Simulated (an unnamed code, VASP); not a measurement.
**HCl: VASP beside the unnamed code**

```
H Cl
1.0
     0.00000    2.87438    2.87438
     2.87438    0.00000    2.87438
     2.87438    2.87438    0.00000
H Cl
1 1
Direct
  0.00000 0.00000 0.00000
  0.50000 0.50000 0.50000
```

Change from the starting cell: strain +0.050 along x and y, +0.050 along z, atoms carried along.

Alike in both runs: task single point; functional LDA; k mesh 16 × 16 × 16; occupations gaussian, width 0.15 eV; no spin polarisation.

|  | VASP | unnamed code |
| --- | --- | --- |
| version | VASP 6.6.1 | unnamed code |
| potentials or method | VASP PAW LDA potentials, release 64 (H, Cl) | scalar-relativistic, plane waves, PAW |
| plane-wave cutoff (eV) | 520 | 420 |
| valence electrons in the cell | 8 | 8 |

VASP gave:

- gap on the k mesh at the Fermi level (eV): none
- pressure (GPa): -9.9

Question: Which values does the unnamed code return?

Answer: gap on the k mesh at the Fermi level (eV): none; pressure (GPa): -9.8.

LDA's correlation is that of Perdew and Zunger in VASP and of Perdew and Wang (1992) in the unnamed code. A gap of «none» marks a metal or a gap that the smearing closes.
